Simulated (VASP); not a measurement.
# Fe (Im-3m) in VASP: a series of runs

The runs below take Fe through single point, with PBE+D3(BJ).

Program: VASP 6.6.1. These are calculated values, not measurements. Logs are shortened: lines on timing, memory, paths and dates and some standing lists are left out, and cuts for length are marked.

## Step 1: The cell of the first run

It takes space group Im-3m (No. 229, cubic). The conventional cell has a = 2.886 Å, b = 2.886 Å, c = 2.886 Å, α = 90.00°, β = 90.00°, γ = 90.00°. Fe (site symmetry m-3m) has 14 Fe at 2.50 to 2.89 Å within 3.3 Å.

## Step 2: Single point, PBE+D3(BJ), collinear spin, zero start

Contents of INCAR:

```
SYSTEM = Fe
PREC = Accurate ; ENCUT = 600
EDIFF = 1E-6 ; ISMEAR = 0
SIGMA = 0.1 ; LREAL = .False.
LASPH = .True. ; NELM = 200
ALGO = Normal ; ISIF = 2
LWAVE = .False. ; LCHARG = .True.
ISPIN = 2 ; MAGMOM = 0
LORBIT = 11 ; NUPDOWN = 0.0
LMAXMIX = 4 ; GGA = PE
IVDW = 12 ; LELF = .True.
LVHAR = .True. ; NBANDS = 14
GGA_COMPAT = .False.
```

Contents of KPOINTS:

```
regular mesh
0
Gamma
  13 13 13
  0 0 0
```

Contents of POSCAR:

```
Fe
1.0
   -1.4430000000      1.4430000000      1.4430000000
    1.4430000000     -1.4430000000      1.4430000000
    1.4430000000      1.4430000000     -1.4430000000
Fe
1
Direct
    0.0000000000      0.0000000000      0.0000000000
```

Potentials or basis: VASP PAW PBE potentials, release 64 (Fe).

Run with:

```sh
$ cat potpaw_PBE.64/Fe/POTCAR > POTCAR
$ mpirun -np 1 vasp_std > vasp.out
```

OUTCAR:

```text
SYSTEM = Fe
   PREC = Accurate
   ENCUT = 600
   EDIFF = 1E-6
   ISMEAR = 0
   LREAL = .False.
   LASPH = .True.
   NELM = 200
   ISIF = 2
   ISPIN = 2
   LORBIT = 11
   NUPDOWN = 0.0
   GGA = PE
   IVDW = 12
 IVDW          = 12

 ion  position               nearest neighbor table
   1  0.000  0.000  0.000-

  LATTYP: Found a body centered cubic cell.
 ALAT       =     2.8860000000

  Lattice vectors:

 A1 = (  -1.4430000000,   1.4430000000,   1.4430000000)
 A2 = (   1.4430000000,  -1.4430000000,   1.4430000000)
 A3 = (   1.4430000000,   1.4430000000,  -1.4430000000)

Analysis of symmetry for initial positions (statically):
=====================================================================
 Subroutine PRICEL returns:
 Original cell was already a primitive cell.

 Routine SETGRP: Setting up the symmetry group for a
 body centered cubic supercell.

 Subroutine GETGRP returns: Found 48 space group operations
 (whereof 48 operations were pure point group operations)
 out of a pool of 48 trial point group operations.

The static configuration has the point symmetry O_h .

Analysis of symmetry for dynamics (positions and initial velocities):
=====================================================================
 Subroutine PRICEL returns:
 Original cell was already a primitive cell.

 Routine SETGRP: Setting up the symmetry group for a
 body centered cubic supercell.

 Subroutine GETGRP returns: Found 48 space group operations
 (whereof 48 operations were pure point group operations)
 out of a pool of 48 trial point group operations.

The dynamic configuration has the point symmetry O_h .

Analysis of structural, dynamic, and magnetic symmetry:
=====================================================================
 Subroutine PRICEL returns:
 Original cell was already a primitive cell.

 Routine SETGRP: Setting up the symmetry group for a
 body centered cubic supercell.

 Subroutine GETGRP returns: Found 48 space group operations
 (whereof 48 operations were pure point group operations)
 out of a pool of 48 trial point group operations.

The overall configuration has the point symmetry O_h .

 Subroutine INISYM returns: Found 48 space group operations
 (whereof 48 operations are pure point group operations),
 and found     1 'primitive' translations

----------------------------------------------------------------------------------------

                                     Primitive cell

  volume of cell :      12.0187

  direct lattice vectors                    reciprocal lattice vectors
    -1.443000000  1.443000000  1.443000000     0.000000000  0.346500347  0.346500347
     1.443000000 -1.443000000  1.443000000     0.346500347  0.000000000  0.346500347
     1.443000000  1.443000000 -1.443000000     0.346500347  0.346500347  0.000000000

  length of vectors
     2.499349315  2.499349315  2.499349315     0.490025489  0.490025489  0.490025489

  position of ions in fractional coordinates (direct lattice)
     0.000000000  0.000000000  0.000000000

  ion indices of the primitive-cell ions
   primitive index   ion index
                 1           1

----------------------------------------------------------------------------------------

 KPOINTS: regular mesh

Automatic generation of k-mesh.
 Grid dimensions read from file:
 generate k-points for:   13   13   13

 Generating k-lattice:

  Cartesian coordinates                     Fractional coordinates (reciprocal lattice)
     0.000000000  0.026653873  0.026653873     0.076923077  0.000000000  0.000000000
     0.026653873  0.000000000  0.026653873     0.000000000  0.076923077  0.000000000
     0.026653873  0.026653873  0.000000000     0.000000000  0.000000000  0.076923077

  Length of vectors
     0.037694268  0.037694268  0.037694268

  Shift w.r.t. Gamma in fractional coordinates (k-lattice)
     0.000000000  0.000000000  0.000000000

 Subroutine IBZKPT returns following result:
 ===========================================

 Found     84 irreducible k-points:

 Following reciprocal coordinates:
            Coordinates               Weight
  0.000000  0.000000  0.000000      1.000000
  0.076923  0.000000  0.000000     12.000000
  0.153846  0.000000  0.000000     12.000000
  0.230769  0.000000  0.000000     12.000000
  0.307692  0.000000  0.000000     12.000000
  0.384615  0.000000  0.000000     12.000000
[... 16 lines left out ...]
  0.153846  0.076923  0.076923     24.000000
  0.230769  0.076923  0.076923     24.000000
 [... further k-points ...]
   k-points           NKPTS =     84   k-points in BZ     NKDIM =     84   number of bands    NBANDS=     14
   number of dos      NEDOS =    301   number of ions     NIONS =      1
   total plane-waves  NPLWV =   8000
   dimension x,y,z NGX =    20 NGY =   20 NGZ =   20
   dimension x,y,z NGXF=    40 NGYF=   40 NGZF=   40
   ions per type =               1
   NGX,Y,Z   is equivalent  to a cutoff of  13.30, 13.30, 13.30 a.u.
   NGXF,Y,Z  is equivalent  to a cutoff of  26.61, 26.61, 26.61 a.u.
 SYSTEM =  Fe
   PREC   = accura    normal or accurate (medium, high low for compatibility)
   ISTART =      0    job   : 0-new  1-cont  2-samecut
   ICHARG =      2    charge: 1-file 2-atom 10-const
   ISPIN  =      2    spin polarized calculation?
   LNONCOLLINEAR =      F non collinear calculations
   LSORBIT =      F    spin-orbit coupling
   LASPH  =      T    aspherical Exc in radial PAW
   ENCUT  =  600.0 eV  44.10 Ry    6.64 a.u.   4.99  4.99  4.99*2*pi/ulx,y,z
   NELM   =    200;   NELMIN=  2; NELMDL= -5     # of ELM steps
   EDIFF  = 0.1E-05   stopping-criterion for ELM
   LREAL  =      F    real-space projection
   EDIFFG = 0.1E-04   stopping-criterion for IOM
   NSW    =      0    number of steps for IOM
   IBRION =     -1    ionic relax: 0-MD 1-quasi-New 2-CG
   NFREE  =      0    steps in history (QN), initial steepest desc. (CG)
   ISIF   =      2    stress and relaxation
   ISYM   =      2    0-nonsym 1-usesym 2-fastsym
   POTIM  = 0.5000    time-step for ionic-motion
   TEBEG  =    0.0;   TEEND  =   0.0 temperature during run
   PSTRESS=    0.0 pullay stress
   NELECT =       8.0000    total number of electrons
   NUPDOWN=       0.0000    fix difference up-down
   EMIN   =  10.00;   EMAX   =-10.00  energy-range for DOS
   EFERMI =   0.00;   METHOD = LEGACY
   ISMEAR =     0;   SIGMA  =   0.10  broadening in eV -4-tet -1-fermi 0-gaus
   EFERMI_NEDOS =   21; number of points for ismear=-14 and -15
   IALGO  =     38    algorithm
   IMIX   =      4    mixing-type and parameters
     AMIX     =   0.40;   BMIX     =  1.00
     AMIX_MAG =   1.60;   BMIX_MAG =  1.00
  volume/ion in A,a.u.               =      12.02        81.11
  Fermi-wavevector in a.u.,A,eV,Ry     =   1.429394  2.701162 27.798962  2.043166
  Thomas-Fermi vector in A             =   2.549352
   LORBIT       =     11    0 simple, 1 ext, 2 COOP (PROOUT), +10 PAW based schemes
   GGA     = PE    functional components
   LHFCALC =     F    Hartree Fock is set to
   AEXX    =    0.0000 exact exchange contribution
   IVDW    =    12    specifies the selected vdW correction
   LEPSILON=     F    determine dielectric tensor
   LRPA    =     F    only Hartree local field effects (RPA)
 spin polarized calculation
 Gauss-broadening in eV      SIGMA  =   0.10
  energy-cutoff  :      600.00
  volume of cell :       12.02
 maximum number of plane-waves:       415
   NGX =  9   NGY =  9   NGZ =  9

 number of electron       7.9999995 magnetization      -0.0000000

 number of electron       7.9999995 magnetization       0.0000000

 Free energy of the ion-electron system (eV)
  ---------------------------------------------------
  ext. energy  EPLUGINS =         0.00000000
  ---------------------------------------------------
  free energy    TOTEN  =        -7.62400465 eV

  energy without entropy =       -7.60296217  energy(sigma->0) =       -7.61348341

 E-fermi :   5.3116     XC(G=0): -12.8469

 val. band max:        5.3105353747   @ k =   0.3077   0.1538   0.0769
 cond. band min:       5.3237181610   @ k =   0.1538   0.0769   0.0769
 fundamental gap:      0.0131827863
 Fermi energy:         5.3116387026

 spin component 1

 k-point     1 :       0.0000    0.0000    0.0000
  band No.  band energies     occupation
      1      -2.7857      1.00000
      2       3.8372      1.00000
      3       3.8372      1.00000
      4       3.8372      1.00000
      5       5.2783      0.68141
      6       5.2783      0.68140
      7      29.6072      0.00000
      8      29.6072      0.00000
      9      29.6072      0.00000
     10      34.4924      0.00000
     11      34.4924      0.00000
     12      36.7029      0.00000
     13      36.7029      0.00000
     14      36.7192      0.00000
[... 375 lines left out ...]
 k-point    24 :       0.2308    0.0769    0.0769
  band No.  band energies     occupation
      1       0.6588      1.00000
      2       3.0188      1.00000
      3       3.3219      1.00000
      4       5.1741      0.97413
      5       5.3797      0.16790
      6       6.0897      0.00000
      7      18.3809      0.00000
      8      22.2898      0.00000
      9      24.0612      0.00000
     10      31.2864      0.00000
     11      35.2128      0.00000
     12      37.3773      0.00000
     13      39.2254      0.00000
     14      42.5583      0.00000

 [... further k-points ...]

 spin component 2

 k-point     1 :       0.0000    0.0000    0.0000
  band No.  band energies     occupation
      1      -2.7857      1.00000
      2       3.8372      1.00000
      3       3.8372      1.00000
      4       3.8372      1.00000
      5       5.2783      0.68141
      6       5.2783      0.68140
      7      29.6072      0.00000
      8      29.6072      0.00000
      9      29.6072      0.00000
     10      34.4924      0.00000
     11      34.4924      0.00000
     12      36.7029      0.00000
     13      36.7029      0.00000
     14      36.7443      0.00000
[... 375 lines left out ...]
 k-point    24 :       0.2308    0.0769    0.0769
  band No.  band energies     occupation
      1       0.6588      1.00000
      2       3.0188      1.00000
      3       3.3219      1.00000
      4       5.1741      0.97413
      5       5.3797      0.16790
      6       6.0897      0.00000
      7      18.3809      0.00000
      8      22.2898      0.00000
      9      24.0612      0.00000
     10      31.2864      0.00000
     11      35.2128      0.00000
     12      37.3773      0.00000
     13      39.2254      0.00000
     14      42.5583      0.00000

 [... further k-points ...]

------------------------ aborting loop because EDIFF is reached ----------------------------------------

 Edisp (eV)   -0.33713

 E8    (eV) :    -0.1504

  FORCE on cell =-STRESS in cart. coord.  units (eV):
  Direction    XX          YY          ZZ          XY          YZ          ZX
  --------------------------------------------------------------------------------------
  -------------------------------------------------------------------------------------
  Total      -2.35532    -2.35532    -2.35532     0.00000     0.00000    -0.00000
  in kB    -313.97902  -313.97902  -313.97902     0.00000     0.00000    -0.00000
  external pressure =     -313.98 kB  Pullay stress =        0.00 kB

 VOLUME and BASIS-vectors are now :
 -----------------------------------------------------------------------------
  energy-cutoff  :      600.00
  volume of cell :       12.02
      direct lattice vectors                 reciprocal lattice vectors
    -1.443000000  1.443000000  1.443000000     0.000000000  0.346500347  0.346500347
     1.443000000 -1.443000000  1.443000000     0.346500347  0.000000000  0.346500347
     1.443000000  1.443000000 -1.443000000     0.346500347  0.346500347  0.000000000

 POSITION                                       TOTAL-FORCE (eV/Angst)
 -----------------------------------------------------------------------------------
      0.00000      0.00000      0.00000        -0.000000     -0.000000      0.000000
 -----------------------------------------------------------------------------------
    total drift:                                0.000000     -0.000000      0.000000

  FREE ENERGIE OF THE ION-ELECTRON SYSTEM (eV)
  ---------------------------------------------------
  free  energy   TOTEN  =        -7.9611325042 eV

  energy  without entropy=       -7.9400900250  energy(sigma->0) =       -7.95061126

 total charge

# of ion       s       p       d       tot
------------------------------------------
    1        0.454   0.477   6.219   7.150

 magnetization (x)

# of ion       s       p       d       tot
------------------------------------------
    1        0.000  -0.000   0.000   0.000
```

Run time: 22 s. Hardware: 1 thread of Intel Xeon (Emerald Rapids), shared host; peak memory 0.16 GiB.

Results:

```yaml
Free_energy: -7.9611 eV
Pressure: -31.4 GPa
Net_moment: 0.00 μB per cell
Valence_electrons_inside_the_program's_atomic_spheres: Fe 7.15
Dispersion_energy_per_atom: -0.337 eV
```

Caveat: the cell stands under tension; the total moment is fixed, so each spin has its own Fermi level.

## Step 3: Single point, PBE+D3(BJ), collinear spin, ferromagnetic start

Contents of INCAR:

```
SYSTEM = Fe
ALGO = Normal
EDIFF = 1E-6
ENCUT = 600
GGA = PE
GGA_COMPAT = .False.
ISIF = 2
ISMEAR = 0
ISPIN = 2
IVDW = 12
LASPH = .True.
LCHARG = .False.
LMAXMIX = 4
LORBIT = 11
LREAL = .False.
LWAVE = .False.
MAGMOM = 1.62
NBANDS = 14
NELM = 200
NUPDOWN = 1.4
PREC = Accurate
SIGMA = 0.1
```

Contents of KPOINTS:

```
k-points
0
Gamma
  13 13 13
  0 0 0
```

POSCAR is that of step 2.

Potentials or basis: VASP PAW PBE potentials, release 64 (Fe).

Run with:

```sh
$ cat potpaw_PBE.64/Fe/POTCAR > POTCAR
$ mpirun -np 1 vasp_std > vasp.out
```

Run time: 25 s. Hardware: 1 thread of Intel Xeon 8481C, shared host; peak memory 0.16 GiB.

It converged, with:

```
Free energy                                           : -8.3459 eV
Pressure                                              : -24.9 GPa
Net moment                                            : 1.40 μB per cell
Site moments                                          : Fe +1.42 μB
Valence electrons inside the program's atomic spheres : Fe 7.15
Dispersion energy per atom                            : -0.337 eV
```

Caveat: the cell stands under tension; the total moment is fixed, so each spin has its own Fermi level and the state may be an excited one.

## Step 4: Single point, PBE+D3(BJ), collinear spin, ferromagnetic start

Contents of INCAR:

```
PREC = Accurate
ENCUT = 600
EDIFF = 1E-6
ISMEAR = 0
SIGMA = 0.1
LREAL = False
LASPH = True
NELM = 200
ALGO = Normal
ISIF = 2
LWAVE = False
LCHARG = True
ISPIN = 2
MAGMOM = 0.83
LORBIT = 11
NUPDOWN = 0.7
LMAXMIX = 4
GGA = PE
IVDW = 12
LELF = True
LVHAR = True
NBANDS = 14
GGA_COMPAT = False
```

Contents of KPOINTS:

```
Automatic mesh
0
Gamma
  13 13 13
```

POSCAR is that of step 3.

Run with:

```sh
$ cat potpaw_PBE.64/Fe/POTCAR > POTCAR
$ mpirun -np 1 vasp_std > vasp.out
```

It took 28 s on 1 thread of Intel Xeon 8481C, shared host; peak memory 0.16 GiB.

The run converged. Its results:

```
Free energy                                           : -8.0862 eV
Pressure                                              : -28.7 GPa
Net moment                                            : 0.70 μB per cell
Site moments                                          : Fe +0.72 μB
Valence electrons inside the program's atomic spheres : Fe 7.15
Dispersion energy per atom                            : -0.337 eV
```

Caveat: the cell stands under tension; the total moment is fixed, so each spin has its own Fermi level and the state may be an excited one.

## Step 5: Overview

```tsv
spin	fixed moment (μB)	pressure (GPa)	moment (μB)
collinear, zero start	0.0	-31.4	0.00
collinear, ferromagnetic start	1.4	-24.9	1.40
collinear, ferromagnetic start	0.7	-28.7	0.70
```

Alike in all rows: task single point; level PBE+D3(BJ); potentials or basis VASP PAW PBE potentials, release 64 (Fe); cell as given; k mesh 13 × 13 × 13; cutoff (eV) 600; smearing gaussian 0.1 eV.

Caveats: the cell stands under tension; the total moment is fixed, so each spin has its own Fermi level and the state may be an excited one (at least some runs); the total moment is fixed, so each spin has its own Fermi level (at least some runs).

Total energies depend on the potentials used, so only differences within one code and one set of settings carry meaning.
